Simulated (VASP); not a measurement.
# AgI (P6_3mc) in VASP: further runs

AgI is run at these levels: LDA, PBEsol; tasks: single point.

All numbers are computed with VASP 6.6.1; they aren't measurements. Logs are shortened: lines on timing, memory, paths and dates and some standing lists are left out, and cuts for length are marked.

### 1 The cell of the first run

The structure is hexagonal, space group P6_3mc (No. 186). The conventional cell has a = 4.559 Å, b = 4.559 Å, c = 7.470 Å, α = 90.00°, β = 90.00°, γ = 120.00°. Within 3.6 Å of I (site symmetry 3m) lie 4 Ag at 2.76 to 2.81 Å. Within 3.6 Å of Ag (site symmetry 3m) lie 4 I at 2.76 to 2.81 Å.

### 2 Single point, LDA (33.62 Å³/atom)

Input file INCAR:

```
SYSTEM = AgI
  PREC = Accurate
  ENCUT = 500
  EDIFF = 1E-6
  ISMEAR = -1
  SIGMA = 0.05
  LREAL = .False.
  LASPH = .True.
  NELM = 120
  ALGO = Normal
  ISIF = 2
  LWAVE = .False.
  LCHARG = .False.
  NBANDS = 26
  GGA_COMPAT = .False.
```

Input file KPOINTS:

```
regular mesh
0
Gamma
  7 7 4
  0 0 0
```

Input file POSCAR:

```
AgI
1.0
    4.5591937027      0.0000000000      0.0000000000
   -2.2795968513      3.9483775673      0.0000000000
    0.0000000000      0.0000000000      7.4695286806
I Ag
2 2
Direct
    0.3333333333      0.6666666667      0.5000000000
    0.6666666667      0.3333333333      0.0000000000
    0.3333333333      0.6666666667      0.1300000000
    0.6666666667      0.3333333333      0.6300000000
```

Potentials or basis: VASP PAW LDA potentials, release 64 (I, Ag).

On the command line:

```bash
> cat potpaw_LDA.64/I/POTCAR potpaw_LDA.64/Ag/POTCAR > POTCAR
> mpirun -np 1 vasp_std > vasp.out
```

OUTCAR:

```text
SYSTEM = AgI
   PREC = Accurate
   ENCUT = 500
   EDIFF = 1E-6
   ISMEAR = -1
   LREAL = .False.
   LASPH = .True.
   NELM = 120
   ISIF = 2

 ion  position               nearest neighbor table
   1  0.333  0.667  0.500-   3 2.76   4 2.81   4 2.81   4 2.81
   2  0.667  0.333  0.000-   4 2.76   3 2.81   3 2.81   3 2.81
   3  0.333  0.667  0.130-   1 2.76   2 2.81   2 2.81   2 2.81
   4  0.667  0.333  0.630-   2 2.76   1 2.81   1 2.81   1 2.81

  LATTYP: Found a hexagonal cell.
 ALAT       =     4.5591937027
 C/A-ratio  =     1.6383442266

  Lattice vectors:

 A1 = (   4.5591937027,   0.0000000000,   0.0000000000)
 A2 = (  -2.2795968513,   3.9483775673,   0.0000000000)
 A3 = (   0.0000000000,   0.0000000000,   7.4695286806)

Analysis of symmetry for initial positions (statically):
=====================================================================
 Subroutine PRICEL returns:
 Original cell was already a primitive cell.

 Routine SETGRP: Setting up the symmetry group for a
 hexagonal supercell.

 Subroutine GETGRP returns: Found 12 space group operations
 (whereof  6 operations were pure point group operations)
 out of a pool of 24 trial point group operations.

The static configuration has the point symmetry C_3v.
 The point group associated with its full space group is C_6v.

Analysis of symmetry for dynamics (positions and initial velocities):
=====================================================================
 Subroutine PRICEL returns:
 Original cell was already a primitive cell.

 Routine SETGRP: Setting up the symmetry group for a
 hexagonal supercell.

 Subroutine GETGRP returns: Found 12 space group operations
 (whereof  6 operations were pure point group operations)
 out of a pool of 24 trial point group operations.

The dynamic configuration has the point symmetry C_3v.
 The point group associated with its full space group is C_6v.

 Subroutine INISYM returns: Found 12 space group operations
 (whereof  6 operations are pure point group operations),
 and found     1 'primitive' translations

----------------------------------------------------------------------------------------

                                     Primitive cell

  volume of cell :     134.4621

  direct lattice vectors                    reciprocal lattice vectors
     4.559193703  0.000000000  0.000000000     0.219337029  0.126634293  0.000000000
    -2.279596851  3.948377567  0.000000000     0.000000000  0.253268585  0.000000000
     0.000000000  0.000000000  7.469528681     0.000000000  0.000000000  0.133877256

  length of vectors
     4.559193703  4.559193703  7.469528681     0.253268585  0.253268585  0.133877256

  position of ions in fractional coordinates (direct lattice)
     0.333333333  0.666666667  0.500000000
     0.666666667  0.333333333  0.000000000
     0.333333333  0.666666667  0.130000000
     0.666666667  0.333333333  0.630000000

  ion indices of the primitive-cell ions
   primitive index   ion index
                 1           1
                 2           2
                 3           3
                 4           4

----------------------------------------------------------------------------------------

 KPOINTS: regular mesh

Automatic generation of k-mesh.
 Grid dimensions read from file:
 generate k-points for:    7    7    4

 Generating k-lattice:

  Cartesian coordinates                     Fractional coordinates (reciprocal lattice)
     0.031333861  0.018090613  0.000000000     0.142857143  0.000000000  0.000000000
     0.000000000  0.036181226  0.000000000     0.000000000  0.142857143  0.000000000
     0.000000000  0.000000000  0.033469314     0.000000000  0.000000000  0.250000000

  Length of vectors
     0.036181226  0.036181226  0.033469314

  Shift w.r.t. Gamma in fractional coordinates (k-lattice)
     0.000000000  0.000000000  0.000000000

 Subroutine IBZKPT returns following result:
 ===========================================

 Found     24 irreducible k-points:

 Following reciprocal coordinates:
            Coordinates               Weight
  0.000000  0.000000  0.000000      1.000000
  0.142857  0.000000  0.000000      6.000000
  0.285714  0.000000  0.000000      6.000000
  0.428571 -0.000000  0.000000      6.000000
  0.142857  0.142857  0.000000      6.000000
  0.285714  0.142857  0.000000     12.000000
[... 16 lines left out ...]
  0.428571  0.142857  0.500000      6.000000
  0.285714  0.285714  0.500000      6.000000
   k-points           NKPTS =     24   k-points in BZ     NKDIM =     24   number of bands    NBANDS=     26
   number of dos      NEDOS =    301   number of ions     NIONS =      4
   total plane-waves  NPLWV =  69984
   dimension x,y,z NGX =    36 NGY =   36 NGZ =   54
   dimension x,y,z NGXF=    72 NGYF=   72 NGZF=  108
   ions per type =               2   2
   NGX,Y,Z   is equivalent  to a cutoff of  13.13, 13.13, 12.02 a.u.
   NGXF,Y,Z  is equivalent  to a cutoff of  26.25, 26.25, 24.04 a.u.
 SYSTEM =  AgI
[... 61 lines left out ...]
 fundamental gap:      1.1268323133
 Fermi energy:         3.7054410112

 k-point     1 :       0.0000    0.0000    0.0000
  band No.  band energies     occupation
      1      -9.8446      2.00000
      2      -9.5297      2.00000
      3      -1.2859      2.00000
      4      -1.2494      2.00000
      5      -1.2064      2.00000
      6      -1.2064      2.00000
[... 18 lines left out ...]
     25       9.6793      0.00000
     26      10.2765      0.00000

 k-point     2 :       0.1429    0.0000    0.0000
  band No.  band energies     occupation
      1      -9.7950      2.00000
      2      -9.5054      2.00000
      3      -1.2637      2.00000
      4      -1.2493      2.00000
      5      -1.1767      2.00000
      6      -1.1575      2.00000
[... 18 lines left out ...]
     25       9.9614      0.00000
     26      10.0820      0.00000

 k-point     3 :       0.2857    0.0000    0.0000
  band No.  band energies     occupation
      1      -9.6736      2.00000
      2      -9.4561      2.00000
      3      -1.3503      2.00000
      4      -1.2050      2.00000
      5      -1.1164      2.00000
      6      -1.0330      2.00000
[... 18 lines left out ...]
     25      10.3415      0.00000
     26      10.4482      0.00000

 k-point     4 :       0.4286   -0.0000    0.0000
  band No.  band energies     occupation
      1      -9.5568      2.00000
      2      -9.4313      2.00000
      3      -1.3636      2.00000
      4      -1.2380      2.00000
      5      -1.0764      2.00000
      6      -0.9582      2.00000
[... 18 lines left out ...]
     25      10.5153      0.00000
     26      11.8238      0.00000

 k-point     5 :       0.1429    0.1429    0.0000
  band No.  band energies     occupation
      1      -9.7091      2.00000
      2      -9.4687      2.00000
      3      -1.2872      2.00000
      4      -1.1985      2.00000
      5      -1.1945      2.00000
      6      -1.0387      2.00000
[... 18 lines left out ...]
     25      10.3599      0.00000
     26      10.3921      0.00000

 k-point     6 :       0.2857    0.1429    0.0000
  band No.  band energies     occupation
      1      -9.5865      2.00000
      2      -9.4340      2.00000
      3      -1.3038      2.00000
      4      -1.1839      2.00000
      5      -1.1208      2.00000
      6      -0.9571      2.00000
[... 427 lines left out ...]
 k-point    21 :       0.1429    0.1429    0.5000
  band No.  band energies     occupation
      1      -9.5901      2.00000
      2      -9.5901      2.00000
      3      -1.4095      2.00000
      4      -1.4095      2.00000
      5      -1.0897      2.00000
      6      -1.0897      2.00000
[... 18 lines left out ...]
     25       9.9495      0.00000
     26       9.9495      0.00000

 k-point    22 :       0.2857    0.1429    0.5000
  band No.  band energies     occupation
      1      -9.5091      2.00000
      2      -9.5091      2.00000
      3      -1.4189      2.00000
      4      -1.4189      2.00000
      5      -1.0269      2.00000
      6      -1.0269      2.00000
[... 18 lines left out ...]
     25      10.2067      0.00000
     26      10.2067      0.00000

 k-point    23 :       0.4286    0.1429    0.5000
  band No.  band energies     occupation
      1      -9.4722      2.00000
      2      -9.4722      2.00000
      3      -1.4173      2.00000
      4      -1.4173      2.00000
      5      -0.9932      2.00000
      6      -0.9932      2.00000
[... 18 lines left out ...]
     25      10.8445      0.00000
     26      10.8445      0.00000

 k-point    24 :       0.2857    0.2857    0.5000
  band No.  band energies     occupation
      1      -9.4634      2.00000
      2      -9.4634      2.00000
      3      -1.3283      2.00000
      4      -1.3283      2.00000
      5      -1.0601      2.00000
      6      -1.0601      2.00000
[... 18 lines left out ...]
     25      10.5817      0.00000
     26      10.5817      0.00000

------------------------ aborting loop because EDIFF is reached ----------------------------------------

  FORCE on cell =-STRESS in cart. coord.  units (eV):
  Direction    XX          YY          ZZ          XY          YZ          ZX
  --------------------------------------------------------------------------------------
  -------------------------------------------------------------------------------------
  Total       -1.6358638     -1.6358638     -1.2368227     -0.0000000      0.0000000      0.0000000
  in kB      -19.4920624    -19.4920624    -14.7373062     -0.0000000      0.0000000      0.0000000
  external PRESSURE =     -17.9071436 kB  Pullay stress =       0.0000000 kB

 VOLUME and BASIS-vectors are now :
 -----------------------------------------------------------------------------
  energy-cutoff  :      500.00
  volume of cell :      134.46
      direct lattice vectors                 reciprocal lattice vectors
     4.559193703  0.000000000  0.000000000     0.219337029  0.126634293  0.000000000
    -2.279596851  3.948377567  0.000000000     0.000000000  0.253268585  0.000000000
     0.000000000  0.000000000  7.469528681     0.000000000  0.000000000  0.133877256

 POSITION                                       TOTAL-FORCE (eV/Angst)
 -----------------------------------------------------------------------------------
     -0.00000      2.63225      3.73476         0.000000     -0.000000      0.083624
      2.27960      1.31613      0.00000        -0.000000     -0.000000      0.083624
     -0.00000      2.63225      0.97104         0.000000     -0.000000     -0.083624
      2.27960      1.31613      4.70580        -0.000000      0.000000     -0.083624
 -----------------------------------------------------------------------------------
    total drift:                               -0.000000     -0.000000      0.000591

  FREE ENERGIE OF THE ION-ELECTRON SYSTEM (eV)
  ---------------------------------------------------
  free  energy   TOTEN  =       -12.2056491113 eV

  energy  without entropy=      -12.2056488024  energy(sigma->0) =      -12.20564896
```

Run time: 1.7 min. Hardware: 1 thread of Intel Xeon 8259CL, shared host; peak memory 0.24 GiB.

Results:

| Item | Value |
| --- | --- |
| Free energy | -12.2056 eV |
| Pressure | -1.8 GPa |
| Largest force | 0.084 eV/Å |
| Band gap on the k mesh | 1.13 eV |

Forces on the atoms (eV/Å):
```
I    0.000  0.000  0.084
I    0.000  0.000  0.084
Ag   0.000  0.000 -0.084
Ag   0.000  0.000 -0.084
```

Caveat: spin-orbit coupling is left out, which moves the levels of the heavy elements.

### 3 Single point, LDA (34.99 Å³/atom)

This run uses another cell than the first one, of 34.99 Å³/atom.

Input file INCAR:

```
  ALGO = Normal
  EDIFF = 1E-6
  ENCUT = 500
  GGA = CA
  GGA_COMPAT = F
  ISIF = 2
  ISMEAR = -1
  LASPH = T
  LCHARG = F
  LREAL = F
  LWAVE = F
  NBANDS = 26
  NELM = 120
  PREC = Accurate
  SIGMA = 0.05
```

Input file KPOINTS:

```
k-points
0
Gamma
  7 7 4
```

Input file POSCAR:

```
AgI
1.0
    4.6203982369      0.0000000000      0.0000000000
   -2.3101991184      4.0013822488      0.0000000000
    0.0000000000      0.0000000000      7.5698027759
I Ag
2 2
Direct
    0.3333333333      0.6666666667      0.5000000000
    0.6666666667      0.3333333333      0.0000000000
    0.3333333333      0.6666666667      0.1300000000
    0.6666666667      0.3333333333      0.6300000000
```

Potentials or basis: VASP PAW LDA potentials, release 64 (I, Ag).

On the command line:

```bash
> cat potpaw_LDA.64/I/POTCAR potpaw_LDA.64/Ag/POTCAR > POTCAR
> mpirun -np 1 vasp_std > vasp.out
```

Run time: 1.9 min. Hardware: 1 thread of Intel Xeon 8259CL, shared host; peak memory 0.25 GiB.

Results (log left out):

```
Free energy            : -12.1249 eV
Pressure               : -2.9 GPa
Largest force          : 0.070 eV/Å
Band gap on the k mesh : 1.12 eV
```

Forces on the atoms (eV/Å):
```
I    0.000  0.000  0.070
I    0.000  0.000  0.070
Ag   0.000  0.000 -0.070
Ag   0.000  0.000 -0.070
```

Stress tensor (GPa, compression positive):
```
-3.01  0.00  0.00
 0.00 -3.01  0.00
 0.00  0.00 -2.71
```

Levels at points of the mesh, in eV from the valence-band top:
| k point | band 14 | band 15 | band 16 | band 17 | band 18 | band 19 | band 20 | band 21 | band 22 | band 23 |
| --- | --- | --- | --- | --- | --- | --- | --- | --- | --- | --- |
| (0.00, 0.00, 0.00) | -0.73 | -0.73 | -0.04 | 0.00 | 0.00 | 1.12 | 2.52 | 5.68 | 5.68 | 5.81 |
| (0.00, 0.00, 0.50) | -1.70 | -0.38 | -0.38 | -0.38 | -0.38 | 2.48 | 2.48 | 5.49 | 5.49 | 5.99 |

Caveat: spin-orbit coupling is left out, which moves the levels of the heavy elements.

### 4 Single point, LDA (35.67 Å³/atom)

This run uses another cell than the first one, of 35.67 Å³/atom.

Input file INCAR:

```
PREC = Accurate
ENCUT = 500
EDIFF = 1E-6
ISMEAR = -1
SIGMA = 0.05
LREAL = F
LASPH = T
NELM = 120
ALGO = Normal
ISIF = 2
LWAVE = F
LCHARG = F
NBANDS = 26
GGA_COMPAT = F
```

Input file KPOINTS:

```
regular mesh
0
Gamma
  7 7 4
```

Input file POSCAR:

```
AgI
1.0
    4.6504016635      0.0000000000      0.0000000000
   -2.3252008318      4.0273659785      0.0000000000
    0.0000000000      0.0000000000      7.6189587167
I Ag
2 2
Direct
    0.3333333333      0.6666666667      0.5000000000
    0.6666666667      0.3333333333      0.0000000000
    0.3333333333      0.6666666667      0.1300000000
    0.6666666667      0.3333333333      0.6300000000
```

On the command line:

```bash
> cat potpaw_LDA.64/I/POTCAR potpaw_LDA.64/Ag/POTCAR > POTCAR
> mpirun -np 1 vasp_std > vasp.out
```

Wall time 2 min (1 thread of Intel Xeon 8259CL, shared host); peak memory 0.25 GiB.

It converged, with:

- Free energy: -12.0714 eV
- Pressure: -3.4 GPa
- Largest force: 0.065 eV/Å
- Band gap on the k mesh: 1.12 eV

Forces on the atoms (eV/Å):
```
I    0.000  0.000  0.065
I    0.000  0.000  0.065
Ag   0.000  0.000 -0.065
Ag   0.000  0.000 -0.065
```

Stress tensor (GPa, compression positive):
```
-3.45  0.00  0.00
 0.00 -3.45  0.00
 0.00  0.00 -3.22
```

Levels at points of the mesh, in eV from the valence-band top:
```
           k point  band 16  band 17  band 18  band 19  band 20  band 21
(0.00, 0.00, 0.00)    -0.04     0.00     0.00     1.12     2.53     5.71
(0.00, 0.00, 0.50)    -0.36    -0.36    -0.36     2.47     2.47     5.49
```

Caveat: the cell stands under tension; spin-orbit coupling is left out, which moves the levels of the heavy elements.

### 5 Single point, PBEsol (35.67 Å³/atom)

This run uses another cell than the first one, of 35.67 Å³/atom.

INCAR, as its differences from that of step 4:

```diff
@@ -11,3 +11,6 @@
 LWAVE = F
-LCHARG = F
+LCHARG = T
+GGA = PS
+LELF = T
+LVHAR = T
 NBANDS = 26
```

Input file KPOINTS:

```
Automatic mesh
0
Gamma
  7 7 4
```

POSCAR is that of step 4.

Potentials or basis: VASP PAW PBE potentials, release 64 (I, Ag).

On the command line:

```bash
> cat potpaw_PBE.64/I/POTCAR potpaw_PBE.64/Ag/POTCAR > POTCAR
> mpirun -np 1 vasp_std > vasp.out
```

Run time: 2 min. Hardware: 1 thread of Intel Xeon 8259CL, shared host; peak memory 0.29 GiB.

The run converged. Its results:

```yaml
Free_energy: -10.8556 eV
Pressure: -1.8 GPa
Largest_force: 0.066 eV/Å
Band_gap_on_the_k_mesh: 1.24 eV
```

Forces on the atoms (eV/Å):
```
I    0.000  0.000  0.066
I    0.000  0.000  0.066
Ag   0.000  0.000 -0.066
Ag   0.000  0.000 -0.066
```

Stress tensor (GPa, compression positive):
```
-1.90  0.00  0.00
 0.00 -1.90  0.00
 0.00  0.00 -1.60
```

Levels at points of the mesh, in eV from the valence-band top:
| k point | band 14 | band 15 | band 16 | band 17 | band 18 | band 19 | band 20 | band 21 | band 22 | band 23 |
| --- | --- | --- | --- | --- | --- | --- | --- | --- | --- | --- |
| (0.00, 0.00, 0.00) | -0.70 | -0.70 | -0.03 | 0.00 | 0.00 | 1.24 | 2.61 | 5.76 | 5.76 | 5.89 |
| (0.00, 0.00, 0.50) | -1.63 | -0.36 | -0.36 | -0.36 | -0.36 | 2.57 | 2.57 | 5.57 | 5.57 | 6.06 |

Caveat: the PAW data sets were made with another functional, which shifts forces and pressure a little; spin-orbit coupling is left out, which moves the levels of the heavy elements.

### 6 The runs side by side

```csv
level,potentials or basis,cell,gap on the mesh (eV),pressure (GPa),largest force (eV/Å)
LDA,"VASP PAW LDA potentials, release 64 (I, Ag)","a = 4.559, b = 4.559, c = 7.470 Å, angles 90.0, 90.0, 120.0°, 4 atoms",1.13,-1.8,0.08
LDA,"VASP PAW LDA potentials, release 64 (I, Ag)","a = 4.620, b = 4.620, c = 7.570 Å, angles 90.0, 90.0, 120.0°, 4 atoms",1.12,-2.9,0.07
LDA,"VASP PAW LDA potentials, release 64 (I, Ag)","a = 4.650, b = 4.650, c = 7.619 Å, angles 90.0, 90.0, 120.0°, 4 atoms",1.12,-3.4,0.06
PBEsol,"VASP PAW PBE potentials, release 64 (I, Ag)","a = 4.650, b = 4.650, c = 7.619 Å, angles 90.0, 90.0, 120.0°, 4 atoms",1.24,-1.8,0.07
```

Alike in all rows: task single point; no spin polarisation; k mesh 7 × 7 × 4; cutoff (eV) 500; smearing fermi-dirac 0.05 eV.

Caveats: spin-orbit coupling is left out, which moves the levels of the heavy elements; the cell stands under tension (at least some runs); the PAW data sets were made with another functional, which shifts forces and pressure a little (at least some runs).

Total energies depend on the potentials used, so only differences within one code and one set of settings carry meaning.
